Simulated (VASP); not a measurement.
# TiSn2Te4 (P4/mmm) in VASP: single point with PBE

Aim: the single point of TiSn2Te4 with PBE.

Everything below comes from runs of VASP 6.6.1. Logs are shortened: lines on timing, memory, paths and dates and some standing lists are left out, and cuts for length are marked.

**1. The cell of the first run**

It takes space group P4/mmm (No. 123, tetragonal). The conventional cell has a = 6.028 Å, b = 6.028 Å, c = 6.028 Å, α = 90.00°, β = 90.00°, γ = 90.00°. Within 4.0 Å of Ti (site symmetry 4/mmm) lie 6 Te at 3.01 Å. Sn (site symmetry mmm) has 6 Te at 3.01 Å within 4.0 Å. Te (site symmetry mmm) has 2 Ti at 3.01 Å and 2 Sn at 3.01 Å within 4.0 Å. Within 4.0 Å of Te (site symmetry 4/mmm) lie 4 Sn at 3.01 Å and 2 Ti at 3.01 Å. Within 4.0 Å of Te (site symmetry 4/mmm) lie 4 Sn at 3.01 Å.

**2. Single point, PBE**

INCAR reads:

```
PREC = Accurate
ENCUT = 500
EDIFF = 1E-6
ISMEAR = 0
SIGMA = 0.2
LREAL = F
LASPH = T
NELM = 120
ALGO = Normal
ISIF = 2
LWAVE = F
LCHARG = F
GGA = PE
NBANDS = 41
GGA_COMPAT = F
```

KPOINTS reads:

```
regular mesh
0
Gamma
  3 3 3
```

POSCAR reads:

```
TiSn2Te4
1.0
    6.0277025864      0.0000000000      0.0000000000
    0.0000000000      6.0277025864      0.0000000000
    0.0000000000      0.0000000000      6.0279495412
Ti Sn Te
1 2 4
Direct
    0.0000000000      0.0000000000      0.0000000000
    0.5000000000      0.0000000000      0.5000000000
    0.0000000000      0.5000000000      0.5000000000
    0.5000000000      0.0000000000      0.0000000000
    0.0000000000      0.0000000000      0.5000000000
    0.0000000000      0.5000000000      0.0000000000
    0.5000000000      0.5000000000      0.5000000000
```

Potentials or basis: VASP PAW PBE potentials, release 64 (Ti_sv, Sn_d, Te).

The run is started by

```bash
cat potpaw_PBE.64/Ti_sv/POTCAR potpaw_PBE.64/Sn_d/POTCAR potpaw_PBE.64/Te/POTCAR > POTCAR
mpirun -np 1 vasp_std > vasp.out
```

OUTCAR:

```text
PREC = Accurate
   ENCUT = 500
   EDIFF = 1E-6
   ISMEAR = 0
   LREAL = F
   LASPH = T
   NELM = 120
   ISIF = 2
   GGA = PE

 ion  position               nearest neighbor table
   1  0.000  0.000  0.000-   4 3.01   6 3.01   6 3.01   4 3.01   5 3.01   5 3.01
   2  0.500  0.000  0.500-   5 3.01   7 3.01   7 3.01   5 3.01   4 3.01   4 3.01
   3  0.000  0.500  0.500-   5 3.01   7 3.01   5 3.01   7 3.01   6 3.01   6 3.01
   4  0.500  0.000  0.000-   1 3.01   1 3.01   2 3.01   2 3.01
   5  0.000  0.000  0.500-   2 3.01   3 3.01   3 3.01   2 3.01   1 3.01   1 3.01
   6  0.000  0.500  0.000-   1 3.01   1 3.01   3 3.01   3 3.01
   7  0.500  0.500  0.500-   2 3.01   3 3.01   2 3.01   3 3.01

  LATTYP: Found a simple tetragonal cell.
 ALAT       =     6.0277025864
 C/A-ratio  =     1.0000409700

  Lattice vectors:

 A1 = (   6.0277025864,   0.0000000000,   0.0000000000)
 A2 = (   0.0000000000,   6.0277025864,   0.0000000000)
 A3 = (   0.0000000000,   0.0000000000,   6.0279495412)

Analysis of symmetry for initial positions (statically):
=====================================================================
 Subroutine PRICEL returns:
 Original cell was already a primitive cell.

 Routine SETGRP: Setting up the symmetry group for a
 simple tetragonal supercell.

 Subroutine GETGRP returns: Found 16 space group operations
 (whereof 16 operations were pure point group operations)
 out of a pool of 16 trial point group operations.

The static configuration has the point symmetry D_4h.

Analysis of symmetry for dynamics (positions and initial velocities):
=====================================================================
 Subroutine PRICEL returns:
 Original cell was already a primitive cell.

 Routine SETGRP: Setting up the symmetry group for a
 simple tetragonal supercell.

 Subroutine GETGRP returns: Found 16 space group operations
 (whereof 16 operations were pure point group operations)
 out of a pool of 16 trial point group operations.

The dynamic configuration has the point symmetry D_4h.

 Subroutine INISYM returns: Found 16 space group operations
 (whereof 16 operations are pure point group operations),
 and found     1 'primitive' translations

----------------------------------------------------------------------------------------

                                     Primitive cell

  volume of cell :     219.0147

  direct lattice vectors                    reciprocal lattice vectors
     6.027702586  0.000000000  0.000000000     0.165900687  0.000000000  0.000000000
     0.000000000  6.027702586  0.000000000     0.000000000  0.165900687  0.000000000
     0.000000000  0.000000000  6.027949541     0.000000000  0.000000000  0.165893890

  length of vectors
     6.027702586  6.027702586  6.027949541     0.165900687  0.165900687  0.165893890

  position of ions in fractional coordinates (direct lattice)
     0.000000000  0.000000000  0.000000000
     0.500000000  0.000000000  0.500000000
     0.000000000  0.500000000  0.500000000
     0.500000000  0.000000000  0.000000000
     0.000000000  0.000000000  0.500000000
     0.000000000  0.500000000  0.000000000
     0.500000000  0.500000000  0.500000000

  ion indices of the primitive-cell ions
   primitive index   ion index
                 1           1
                 2           2
                 3           3
                 4           4
                 5           5
                 6           6
                 7           7

----------------------------------------------------------------------------------------

 KPOINTS: regular mesh

Automatic generation of k-mesh.
 Grid dimensions read from file:
 generate k-points for:    3    3    3

 Generating k-lattice:

  Cartesian coordinates                     Fractional coordinates (reciprocal lattice)
     0.055300229  0.000000000  0.000000000     0.333333333  0.000000000  0.000000000
     0.000000000  0.055300229  0.000000000     0.000000000  0.333333333  0.000000000
     0.000000000  0.000000000  0.055297963     0.000000000  0.000000000  0.333333333

  Length of vectors
     0.055300229  0.055300229  0.055297963

  Shift w.r.t. Gamma in fractional coordinates (k-lattice)
     0.000000000  0.000000000  0.000000000

 Subroutine IBZKPT returns following result:
 ===========================================

 Found      6 irreducible k-points:

 Following reciprocal coordinates:
            Coordinates               Weight
  0.000000  0.000000  0.000000      1.000000
  0.333333  0.000000  0.000000      4.000000
  0.333333  0.333333  0.000000      4.000000
  0.000000  0.000000  0.333333      2.000000
  0.333333  0.000000  0.333333      8.000000
  0.333333  0.333333  0.333333      8.000000
   k-points           NKPTS =      6   k-points in BZ     NKDIM =      6   number of bands    NBANDS=     41
   number of dos      NEDOS =    301   number of ions     NIONS =      7
   total plane-waves  NPLWV = 110592
   dimension x,y,z NGX =    48 NGY =   48 NGZ =   48
   dimension x,y,z NGXF=    96 NGYF=   96 NGZF=   96
   ions per type =               1   2   4
   NGX,Y,Z   is equivalent  to a cutoff of  13.24, 13.24, 13.24 a.u.
   NGXF,Y,Z  is equivalent  to a cutoff of  26.48, 26.48, 26.48 a.u.
 SYSTEM =  unknown system
   PREC   = accura    normal or accurate (medium, high low for compatibility)
   ISTART =      0    job   : 0-new  1-cont  2-samecut
   ICHARG =      2    charge: 1-file 2-atom 10-const
   ISPIN  =      1    spin polarized calculation?
   LNONCOLLINEAR =      F non collinear calculations
   LSORBIT =      F    spin-orbit coupling
   LASPH  =      T    aspherical Exc in radial PAW
   ENCUT  =  500.0 eV  36.75 Ry    6.06 a.u.  10.99 10.99 10.99*2*pi/ulx,y,z
   NELM   =    120;   NELMIN=  2; NELMDL= -5     # of ELM steps
   EDIFF  = 0.1E-05   stopping-criterion for ELM
   LREAL  =      F    real-space projection
   EDIFFG = 0.1E-04   stopping-criterion for IOM
   NSW    =      0    number of steps for IOM
   IBRION =     -1    ionic relax: 0-MD 1-quasi-New 2-CG
   NFREE  =      0    steps in history (QN), initial steepest desc. (CG)
   ISIF   =      2    stress and relaxation
   ISYM   =      2    0-nonsym 1-usesym 2-fastsym
   POTIM  = 0.5000    time-step for ionic-motion
   TEBEG  =    0.0;   TEEND  =   0.0 temperature during run
   PSTRESS=    0.0 pullay stress
   NELECT =      64.0000    total number of electrons
   NUPDOWN=      -1.0000    fix difference up-down
   EMIN   =  10.00;   EMAX   =-10.00  energy-range for DOS
   EFERMI =   0.00;   METHOD = LEGACY
   ISMEAR =     0;   SIGMA  =   0.20  broadening in eV -4-tet -1-fermi 0-gaus
   EFERMI_NEDOS =   21; number of points for ismear=-14 and -15
   IALGO  =     38    algorithm
   IMIX   =      4    mixing-type and parameters
     AMIX     =   0.40;   BMIX     =  1.00
     AMIX_MAG =   1.60;   BMIX_MAG =  1.00
  volume/ion in A,a.u.               =      31.29       211.14
  Fermi-wavevector in a.u.,A,eV,Ry     =   1.086368  2.052938 16.057542  1.180196
  Thomas-Fermi vector in A             =   2.222503
   LORBIT       =      0    0 simple, 1 ext, 2 COOP (PROOUT), +10 PAW based schemes
   GGA     = PE    functional components
   LHFCALC =     F    Hartree Fock is set to
   AEXX    =    0.0000 exact exchange contribution
   IVDW    =     0    specifies the selected vdW correction
   LEPSILON=     F    determine dielectric tensor
   LRPA    =     F    only Hartree local field effects (RPA)
 non-spin polarized calculation
 Gauss-broadening in eV      SIGMA  =   0.20
  energy-cutoff  :      500.00
  volume of cell :      219.01
 maximum number of plane-waves:      5593
 NGX is ok and might be reduce to    48

 number of electron      64.0000017 magnetization

 Free energy of the ion-electron system (eV)
  ---------------------------------------------------
  ext. energy  EPLUGINS =         0.00000000
  ---------------------------------------------------
  free energy    TOTEN  =       -29.24159887 eV

  energy without entropy =      -29.10837446  energy(sigma->0) =      -29.17498667

 E-fermi :   5.7635     XC(G=0):  -9.3132

 val. band max:        5.7499327175   @ k =   0.0000   0.0000   0.0000
 cond. band min:       5.7724714519   @ k =   0.0000   0.0000   0.3333
 fundamental gap:      0.0225387344
 Fermi energy:         5.7634880577

 k-point     1 :       0.0000    0.0000    0.0000
  band No.  band energies     occupation
      1     -52.2594      2.00000
      2     -28.5289      2.00000
      3     -28.4748      2.00000
      4     -28.4748      2.00000
      5     -15.5501      2.00000
      6     -15.5260      2.00000
[... 33 lines left out ...]
     40       9.9008      0.00000
     41       9.9008      0.00000

 k-point     2 :       0.3333    0.0000    0.0000
  band No.  band energies     occupation
      1     -52.2594      2.00000
      2     -28.5289      2.00000
      3     -28.4748      2.00000
      4     -28.4747      2.00000
      5     -15.5433      2.00000
      6     -15.5312      2.00000
[... 33 lines left out ...]
     40      10.0894      0.00000
     41      10.1925      0.00000

 k-point     3 :       0.3333    0.3333    0.0000
  band No.  band energies     occupation
      1     -52.2594      2.00000
      2     -28.5289      2.00000
      3     -28.4747      2.00000
      4     -28.4747      2.00000
      5     -15.5398      2.00000
      6     -15.5338      2.00000
[... 33 lines left out ...]
     40       9.0154      0.00000
     41       9.5050      0.00000

 k-point     4 :       0.0000    0.0000    0.3333
  band No.  band energies     occupation
      1     -52.2594      2.00000
      2     -28.5288      2.00000
      3     -28.4748      2.00000
      4     -28.4748      2.00000
      5     -15.5497      2.00000
      6     -15.5256      2.00000
[... 33 lines left out ...]
     40       9.3650      0.00000
     41       9.4740      0.00000

 k-point     5 :       0.3333    0.0000    0.3333
  band No.  band energies     occupation
      1     -52.2594      2.00000
      2     -28.5288      2.00000
      3     -28.4748      2.00000
      4     -28.4747      2.00000
      5     -15.5429      2.00000
      6     -15.5308      2.00000
[... 33 lines left out ...]
     40       8.8649      0.00000
     41       9.6714      0.00000

 k-point     6 :       0.3333    0.3333    0.3333
  band No.  band energies     occupation
      1     -52.2594      2.00000
      2     -28.5288      2.00000
      3     -28.4747      2.00000
      4     -28.4747      2.00000
      5     -15.5394      2.00000
      6     -15.5334      2.00000
[... 33 lines left out ...]
     40       8.5711      0.00000
     41       8.5787      0.00000

------------------------ aborting loop because EDIFF is reached ----------------------------------------

  FORCE on cell =-STRESS in cart. coord.  units (eV):
  Direction    XX          YY          ZZ          XY          YZ          ZX
  --------------------------------------------------------------------------------------
  -------------------------------------------------------------------------------------
  Total       -0.0198251     -0.0198251      0.4540123      0.0000000     -0.0000000     -0.0000000
  in kB       -0.1450282     -0.1450282      3.3212762      0.0000000     -0.0000000     -0.0000000
  external PRESSURE =       1.0104066 kB  Pullay stress =       0.0000000 kB

 VOLUME and BASIS-vectors are now :
 -----------------------------------------------------------------------------
  energy-cutoff  :      500.00
  volume of cell :      219.01
      direct lattice vectors                 reciprocal lattice vectors
     6.027702586  0.000000000  0.000000000     0.165900687  0.000000000  0.000000000
     0.000000000  6.027702586  0.000000000     0.000000000  0.165900687  0.000000000
     0.000000000  0.000000000  6.027949541     0.000000000  0.000000000  0.165893890

 POSITION                                       TOTAL-FORCE (eV/Angst)
 -----------------------------------------------------------------------------------
      0.00000      0.00000      0.00000         0.000000      0.000000      0.000000
      3.01385      0.00000      3.01397         0.000000      0.000000      0.000000
      0.00000      3.01385      3.01397         0.000000      0.000000      0.000000
      3.01385      0.00000      0.00000         0.000000      0.000000      0.000000
      0.00000      0.00000      3.01397         0.000000      0.000000      0.000000
      0.00000      3.01385      0.00000         0.000000      0.000000      0.000000
      3.01385      3.01385      3.01397         0.000000      0.000000      0.000000
 -----------------------------------------------------------------------------------
    total drift:                                0.000000      0.000000     -0.000000

  FREE ENERGIE OF THE ION-ELECTRON SYSTEM (eV)
  ---------------------------------------------------
  free  energy   TOTEN  =       -29.2415988687 eV

  energy  without entropy=      -29.1083744631  energy(sigma->0) =      -29.17498667
```

Wall time 2.2 min (1 thread of Intel Xeon 8481C, shared host); peak memory 0.33 GiB.

What came out:

| Property | Result |
| --- | --- |
| Free energy | -29.2416 eV |
| Pressure | 0.1 GPa |
| Band gap on the k mesh | zero (bands 32 and 33 overlap by 0.29 eV) |

Stress tensor (GPa, compression positive):
```
-0.01  0.00  0.00
 0.00 -0.01  0.00
 0.00  0.00  0.33
```

Caveat: spin-orbit coupling is left out, which moves the levels of the heavy elements.

The gap in the log of VASP goes by the Fermi energy; the results here count the filled bands.